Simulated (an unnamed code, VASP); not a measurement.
## Al27N26: VASP beside the unnamed code

```
Al N
1.0
     6.60476    0.00000    6.60476
     6.60476    6.60476    0.00000
     0.00000    6.60476    6.60476
Al N
27 26
Direct
  0.33333 0.33333 0.00000
  0.33333 0.66667 0.00000
  0.33333 0.00000 0.00000
  0.66667 0.33333 0.00000
  0.66667 0.66667 0.00000
  0.66667 0.00000 0.00000
  0.00000 0.33333 0.00000
  0.00000 0.66667 0.00000
  0.00000 0.00000 0.00000
  0.33333 0.33333 0.33333
  0.33333 0.66667 0.33333
  0.33333 0.00000 0.33333
  0.66667 0.33333 0.33333
  0.66667 0.66667 0.33333
  0.66667 0.00000 0.33333
  0.00000 0.33333 0.33333
  0.00000 0.66667 0.33333
  0.00000 0.00000 0.33333
  0.33333 0.33333 0.66667
  0.33333 0.66667 0.66667
  0.33333 0.00000 0.66667
  0.66667 0.33333 0.66667
  0.66667 0.66667 0.66667
  0.66667 0.00000 0.66667
  0.00000 0.33333 0.66667
  0.00000 0.66667 0.66667
  0.00000 0.00000 0.66667
  0.25000 0.58333 0.25000
  0.25000 0.91667 0.25000
  0.58333 0.25000 0.25000
  0.58333 0.58333 0.25000
  0.58333 0.91667 0.25000
  0.91667 0.25000 0.25000
  0.91667 0.58333 0.25000
  0.91667 0.91667 0.25000
  0.25000 0.25000 0.58333
  0.25000 0.58333 0.58333
  0.25000 0.91667 0.58333
  0.58333 0.25000 0.58333
  0.58333 0.58333 0.58333
  0.58333 0.91667 0.58333
  0.91667 0.25000 0.58333
  0.91667 0.58333 0.58333
  0.91667 0.91667 0.58333
  0.25000 0.25000 0.91667
  0.25000 0.58333 0.91667
  0.25000 0.91667 0.91667
  0.58333 0.25000 0.91667
  0.58333 0.58333 0.91667
  0.58333 0.91667 0.91667
  0.91667 0.25000 0.91667
  0.91667 0.58333 0.91667
  0.91667 0.91667 0.91667
```

Change from the starting cell: N vacancy (site c), charge +0, atoms relaxed at the host's cell.

Alike in both runs: task relaxation of the atoms; functional PBE; k mesh 1 × 1 × 1; occupations gaussian, width 0.01 eV; collinear spin.

|  | VASP | unnamed code |
| --- | --- | --- |
| version | VASP 6.6.1 | unnamed code |
| potentials or method | VASP PAW PBE potentials, release 64 (Al, N) | scalar-relativistic, plane waves, PAW |
| plane-wave cutoff (eV) | 520 | 420 |
| valence electrons in the cell | 211 | 211 |

|  | VASP | unnamed code | unnamed code less VASP |
| --- | --- | --- | --- |
| net moment per atom (μB) | 0.02 | 0.02 | 0.000 |

Wall times: PBE relaxation in the unnamed code, 10 s on 4 threads of Intel Xeon at 2.6 GHz (Ice Lake). The machines were shared, and the unnamed code was a development build.
